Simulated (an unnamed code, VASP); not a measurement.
# Two plane-wave programs on LaO4

```xyz
5
Lattice="4.0747 0.0000 0.0000 0.0000 4.0747 0.0000 0.0000 0.0000 6.6390" Properties=species:S:1:pos:R:3 pbc="T T T"
La    2.0373    2.0373    0.0000
O     2.0373    2.0373    2.7111
O     2.0373    2.0373    3.9279
O     0.0000    2.0373    5.6294
O     2.0373    0.0000    1.0095
```

Alike in both runs: task relaxation of cell and atoms; functional PBE; k mesh 10 × 10 × 6; occupations gaussian, width 0.1 eV; no spin polarisation.

```csv
,VASP,unnamed code
version,VASP 6.6.1,unnamed code
potentials or method,"VASP PAW PBE potentials, release 64 (La, O)","scalar-relativistic, plane waves, PAW"
plane-wave cutoff (eV),600,420
valence electrons in the cell,35,35
```

VASP gave:

| Quantity | Value |
| --- | --- |
| gap on the k mesh at the Fermi level, each at its own relaxed structure (eV) | none |
| relaxed volume (Å³/atom) | 21.92 |
| relaxed length of the cell vector where the two differ most in proportion (Å) | 6.581 |

Q: What did the unnamed code give for the same quantities?

A: gap on the k mesh at the Fermi level, each at its own relaxed structure (eV): none; relaxed volume (Å³/atom): 22.10; relaxed length of the cell vector where the two differ most in proportion (Å): 6.651.

A gap of «none» marks a metal or a gap that the smearing closes.

Neither program's run includes spin-orbit coupling. Noted on VASP's run: the standard files for N, O and F lose accuracy on very short bonds.

Time and hardware:

- unnamed code: 82 s of wall time on 1 thread of an AMD EPYC 7R43 (Zen 3), started by `dft run input.yaml --threads 1 --pin off --max-ram 2560MiB --backend cpu --events-out ev --progress --plain --runs-dir out`.

Each time is that of a single run on a shared host, so it is rough. The unnamed code's time covers its whole relaxation, of 4 steps. The unnamed code was a development build.
